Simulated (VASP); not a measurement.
A run of VASP 6.6.1 is set up as follows.

File INCAR:

```
  ALGO = Normal
  EDIFF = 1E-6
  ENCUT = 520
  GGA = PE
  ISIF = 2
  ISMEAR = 0
  ISPIN = 2
  LASPH = True
  LCHARG = False
  LORBIT = 11
  LREAL = False
  LWAVE = False
  MAGMOM = 0 0 0.39 0 0 0
  NBANDS = 27
  NELM = 150
  PREC = Accurate
  SIGMA = 0.1
```

File KPOINTS:

```
k-points
0
Gamma
  12 12 12
```

File POSCAR:

```
Be2SO3
1.0
    5.1472377153      0.0000000000      0.0000000000
   -2.5736188577      4.4576386207      0.0000000000
    0.0000000000      0.0000000000      3.1819858104
Be S O
2 1 3
Direct
    0.3333333333      0.6666666667      0.5000000000
    0.6666666667      0.3333333333      0.5000000000
    0.0000000000      0.0000000000      0.5000000000
    0.5000000000      0.0000000000      0.5000000000
    0.0000000000      0.5000000000      0.5000000000
    0.5000000000      0.5000000000      0.5000000000
```

Potentials or basis: VASP PAW PBE potentials, release 64 (Be, S, O).

Command:

```bash
$ cat potpaw_PBE.64/Be/POTCAR potpaw_PBE.64/S/POTCAR potpaw_PBE.64/O/POTCAR > POTCAR
$ mpirun -np 1 vasp_std > vasp.out
```

Estimate the band gap on the k mesh.

zero (filled and empty bands overlap).

Predict the net moment.

0.03 μB per cell.

Estimate the pressure.

-0.2 GPa.

Caveat: this functional lacks dispersion, which binds layers or chains, so the pressure and a relaxed spacing across them are unreliable.

Cost: the PBE single point behind this (6 atoms in its input) took 11 min of wall time on one MPI rank of Intel Xeon (Emerald Rapids). The host was shared with other jobs.
